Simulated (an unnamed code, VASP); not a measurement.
# BaHfO3: VASP beside the unnamed code

File INCAR:

```
PREC = Accurate
ENCUT = 600
EDIFF = 1E-7
ISMEAR = 0
SIGMA = 0.02
LREAL = F
LASPH = T
NELM = 120
ALGO = Normal
ISIF = 3
LWAVE = F
LCHARG = F
GGA = PE
IBRION = 2
NSW = 100
EDIFFG = -0.002
GGA_COMPAT = F
NELMIN = 4
```

Contents of KPOINTS:

```
Automatic mesh
0
Gamma
  6 6 6
```

File POSCAR:

```
BaHfO3
1.0
    4.1698367400      0.0000000000      0.0000000000
    0.0000000000      4.1698367400      0.0000000000
    0.0000000000      0.0000000000      4.1698367400
Ba Hf O
1 1 3
Direct
    0.5000000000      0.5000000000      0.5000000000
    0.0000000000      0.0000000000      0.0000000000
    0.0000000000      0.5000000000      0.0000000000
    0.5000000000      0.0000000000      0.0000000000
    0.0000000000      0.0000000000      0.5000000000
```

Input for the unnamed code:

```yaml
crystal:
  lattice:
    - [4.16983674, 0.0, 0.0]
    - [0.0, 4.16983674, 0.0]
    - [0.0, 0.0, 4.16983674]
  atoms:
    - { symbol: Ba, position: [0.5, 0.5, 0.5] }
    - { symbol: Hf, position: [0.0, 0.0, 0.0] }
    - { symbol: O, position: [0.0, 0.5, 0.0] }
    - { symbol: O, position: [0.5, 0.0, 0.0] }
    - { symbol: O, position: [0.0, 0.0, 0.5] }
basis:
  ecutwfc: 420
kpoints:
  mp_grid: { grid: [6, 6, 6] }
hamiltonian:
  xc: pbe
  pseudopotentials: { kind: paw, paw: { folder: soft_1 } }
scf:
  occupations: { method: gaussian, width: 0.02 }
output:
  forces: true
  stress: true
  eigenvalues: true
relax:
  adjacent_minimum: "off"
  f_tol: 0.002
  max_steps: 80
  cell: { stress_tol: 0.02 }
```

Alike in both runs: task relaxation of cell and atoms; functional PBE; k mesh 6 × 6 × 6; occupations gaussian, width 0.02 eV; no spin polarisation.

|  | VASP | unnamed code |
| --- | --- | --- |
| version | VASP 6.6.1 | unnamed code |
| potentials or method | VASP PAW PBE potentials, release 64 (Ba_sv, Hf_pv, O) | scalar-relativistic, plane waves, PAW |
| plane-wave cutoff (eV) | 600 | 420 |
| valence electrons in the cell | 38 | 54 |

VASP gave:

```
gap on the k mesh at the Fermi level, each at its own relaxed structure (eV)  : 3.54
relaxed volume (Å³/atom)                                                      : 14.82
relaxed length of the cell vector where the two differ most in proportion (Å) : 4.200
```

Problem. Estimate the unnamed code's values.

Solution. gap on the k mesh at the Fermi level, each at its own relaxed structure (eV): 3.62; relaxed volume (Å³/atom): 14.89; relaxed length of the cell vector where the two differ most in proportion (Å): 4.207.

VASP's potentials hold 38 valence electrons a cell and the unnamed code's 54, so a difference there can come from the potentials and not from the codes.

Neither program's run includes spin-orbit coupling.

How long it took:

- unnamed code: 2.5 s of wall time on 4 threads of an AMD EPYC 9R45 (Zen 5), started by `dft run input.yaml --threads 4 --pin off --max-ram 10240MiB --backend cpu --events-out ev --progress --plain --runs-dir out`.

Each time is that of a single run on a host shared with other jobs, which can slow it. The unnamed code's time covers its whole relaxation, of 7 steps. The unnamed code was a development build.
